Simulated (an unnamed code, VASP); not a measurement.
## CsHf2Os: VASP beside the unnamed code

```
Cs Hf Os
1.0
     4.16392    0.00000    0.00000
    -2.08196    3.60606    0.00000
     0.00000    0.00000   18.07412
Cs Hf Os
2 4 2
Direct
  0.33333 0.66667 0.75000
  0.66667 0.33333 0.25000
  0.33333 0.66667 0.43997
  0.66667 0.33333 0.93997
  0.66667 0.33333 0.56003
  0.33333 0.66667 0.06003
  0.00000 0.00000 0.50000
  0.00000 0.00000 0.00000
```

Alike in both runs: functional PBE; k mesh 12 × 12 × 2; occupations gaussian, width 0.1 eV; no spin polarisation.

The unnamed code relaxed the structure, and its values are those at the end. VASP's run is a single point on that final structure, the one shown.

|  | VASP | unnamed code |
| --- | --- | --- |
| version | VASP 6.6.1 | unnamed code |
| potentials or method | VASP PAW PBE potentials, release 64 (Cs_sv, Hf_pv, Os) | scalar-relativistic, plane waves, PAW |
| plane-wave cutoff (eV) | 520 | 420 |
| valence electrons in the cell | 74 | 154 |

The unnamed code gave:

| Item | Value |
| --- | --- |
| gap on the k mesh at the Fermi level (eV) | none |
| pressure (GPa) | 0.0 |
| rms of the force components (eV/Å) | 0.001 |

Q: What did VASP give for the same quantities?

A: gap on the k mesh at the Fermi level (eV): none; pressure (GPa): -0.3; rms of the force components (eV/Å): 0.033.

A gap of «none» marks a metal or a gap that the smearing closes. VASP's potentials hold 74 valence electrons a cell and the unnamed code's 154, so a difference there can come from the potentials and not from the codes.

Neither program's run includes spin-orbit coupling.

Cost of the runs:

|  | VASP | unnamed code |
| --- | --- | --- |
| wall time | not given | 280 s |
| run on | 1 core | 1 thread |
| processor | virtual AMD Turin | Intel Xeon Platinum 8259CL (Skylake/Cascade Lake) |
| launch command | `mpirun -np 1 vasp_std > vasp.out` | `dft run input.yaml --threads 1 --pin off --max-ram 2560MiB --backend cpu --events-out ev --progress --plain --runs-dir out` |

Each time is that of a single run on a shared host, so it is rough. The unnamed code's time covers its whole relaxation, of 5 steps. The unnamed code was a development build.
